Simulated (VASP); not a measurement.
A run of VASP 6.6.1 is set up as follows.

INCAR

```
SYSTEM = Ta
  ALGO = Fast
  EDIFF = 1E-6
  ENCUT = 520
  GGA = PS
  ISIF = 2
  ISMEAR = 0
  LASPH = .TRUE.
  LCHARG = .FALSE.
  LREAL = .FALSE.
  LWAVE = .FALSE.
  NBANDS = 30
  NELM = 100
  PREC = Accurate
  SIGMA = 0.15
```

KPOINTS

```
k-points
0
G
  12 12 4
  0 0 0
```

POSCAR

```
Ta
1.0
    2.8826438776      0.0112800706      0.0092818427
   -1.4315531111      2.4476665041     -0.0105710897
    0.0329674058     -0.0243213103     10.3151441459
Ta
4
Direct
    0.7098471327      0.3710856529      0.3763423247
    0.6276546625      0.3160096292      0.8673223938
    0.3250248750      0.6606387113      0.1262528942
    0.3374733298      0.6522660066      0.6300823873
```

Potentials or basis: VASP PAW PBE potentials, release 64 (Ta_pv).

The run is started by

```console
$ cat potpaw_PBE.64/Ta_pv/POTCAR > POTCAR
$ mpirun -np 1 vasp_std > vasp.out
```

**Question.** Estimate the band gap on the k mesh.

**Answer.** Zero (bands 22 and 23 overlap by 1.38 eV).

**Question.** Estimate the largest force.

**Answer.** 1.336 eV/Å.

**Question.** Estimate the pressure.

**Answer.** -0.5 GPa.

Stress tensor (GPa, compression positive):
```
 0.68 -0.66 -0.15
-0.66  0.29 -0.41
-0.15 -0.41 -2.58
```

Caveat: the cell differs from its parent crystal (atoms moved at random and the cell strained at random); the PAW data sets were made with another functional, which shifts forces and pressure a little; spin-orbit coupling is left out, which moves the levels of the heavy elements.

The PBEsol single point behind this (4 atoms in its input) took 5.2 min (wall time) on one MPI rank of Intel Xeon 6975P-C (Granite Rapids). The host was shared, so the time is rough.
